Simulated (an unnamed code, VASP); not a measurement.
## HPb in VASP and in the unnamed code

```
CELL_PARAMETERS angstrom
4.91182 0.00000 0.00000
-2.45591 4.25376 0.00000
0.00000 0.00000 32.63200
ATOMIC_POSITIONS crystal
Pb 0.33333 0.66667 0.32454
Pb 0.66667 0.33333 0.34964
H 0.33333 0.66667 0.26934
H 0.66667 0.33333 0.40484
```

Alike in both runs: functional PBEsol; k mesh 12 × 12 × 1; occupations fermi-dirac, width 0.05 eV; no spin polarisation.

The unnamed code relaxed the structure, and its values are those at the end. VASP's run is a single point on that final structure, the one shown.

```csv
,VASP,unnamed code
version,VASP 6.6.1,unnamed code
potentials or method,"VASP PAW PBE potentials, release 64 (Pb_d, H)","PAW with the unnamed code's default frozen-core files, scalar-relativistic"
plane-wave cutoff (eV),520,420
valence electrons in the cell,30,30
```

```tsv
	VASP	unnamed code	unnamed code less VASP
rms of the force components (eV/Å)	0.007	0.001	-0.0060
```

VASP's potentials were made for PBE, not for PBEsol. The unnamed code's warnings: slab cell height set.

Neither program's run includes spin-orbit coupling.

Time and hardware:

|  | VASP | unnamed code |
| --- | --- | --- |
| wall time | not given | 33 s |
| run on | 1 core | 2 threads |
| processor | Intel Xeon 6975P-C | Arm Neoverse V2 |
| launch command | `mpirun -np 1 vasp_std > vasp.out` | `dft run input.yaml --threads 2 --pin off --max-ram 5120MiB --backend cpu --events-out ev --progress --plain --runs-dir out` |

Each run was timed once on a host shared with other jobs, which can slow it. The unnamed code's time covers its whole relaxation, of 6 steps. The unnamed code was a development build.
